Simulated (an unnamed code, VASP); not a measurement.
## Cl: VASP beside the unnamed code

INCAR

```
SYSTEM = Cl
PREC     = Accurate       ! precision mode
ENCUT    = 520            ! plane-wave cutoff, eV
EDIFF    = 1E-8           ! SCF threshold, eV
ISMEAR   = -1             ! smearing method
SIGMA    = 0.08           ! smearing width, eV
LREAL    = .FALSE.        ! projectors in reciprocal space
LASPH    = .TRUE.         ! aspherical terms in the spheres
NELM     = 100            ! most SCF steps
ALGO     = Normal         ! electronic algorithm
ISIF     = 2              ! what is computed and relaxed
LWAVE    = .FALSE.        ! write WAVECAR
LCHARG   = .FALSE.        ! write CHGCAR
GGA      = PE             ! functional
LEFG     = .TRUE.       
NBANDS   = 14             ! bands
```

File KPOINTS:

```
Automatic mesh
0
G
  14 14 14
  0 0 0
```

File POSCAR:

```
Cl
1.0
    0.0000000000      3.1809943143      3.1809943143
    3.1809943143      0.0000000000      3.1809943143
    3.1809943143      3.1809943143      0.0000000000
Cl
2
Direct
    0.0000000000      0.0000000000      0.0000000000
    0.2500000000      0.2500000000      0.2500000000
```

Input for the unnamed code:

```yaml
crystal:
  lattice:
    - [0.0, 3.1809943143, 3.1809943143]
    - [3.1809943143, 0.0, 3.1809943143]
    - [3.1809943143, 3.1809943143, 0.0]
  atoms:
    - { symbol: Cl, position: [0.0, 0.0, 0.0] }
    - { symbol: Cl, position: [0.25, 0.25, 0.25] }
kpoints:
  mp_grid: { grid: [14, 14, 14] }
scf:
  occupations: { method: fermi_dirac, width: 0.08 }
hamiltonian:
  xc: pbe
  pseudopotentials: { kind: paw }
output:
  forces: true
  stress: true
  eigenvalues: true
  efg: { contact_densities: true }
```

Change from the starting cell: volume scaled by 0.95, PAW files.

Alike in both runs: task electric field gradients; functional PBE; k mesh 14 × 14 × 14; occupations fermi-dirac, width 0.08 eV; no spin polarisation.

|  | VASP | unnamed code |
| --- | --- | --- |
| version | VASP 6.6.1 | unnamed code |
| potentials or method | VASP PAW PBE potentials, release 64 (Cl) | PAW with the unnamed code's default frozen-core files, scalar-relativistic |
| plane-wave cutoff (eV) | 520 | 420 |
| valence electrons in the cell | 14 | 14 |

```tsv
	VASP	unnamed code	unnamed code less VASP
pressure (GPa)	1.0	1.0	+0.07
```

Run times:

|  | VASP | unnamed code |
| --- | --- | --- |
| wall time | not given | 5.6 s |
| run on | 1 core | 1 thread |
| processor | Intel Xeon Platinum 8259CL (Skylake/Cascade Lake) | Intel Xeon Platinum 8259CL (Skylake/Cascade Lake) |
| launch command | `mpirun -np 1 vasp_std > vasp.out` | `dft run input.yaml --threads 1 --pin off --max-ram 2048MiB --backend cpu --events-out ev --progress --plain --runs-dir out` |

Each time is that of a single run on a host shared with other jobs, which can slow it. A time includes anything else that the run computed. The unnamed code was a development build. These times show the scale of the cost.
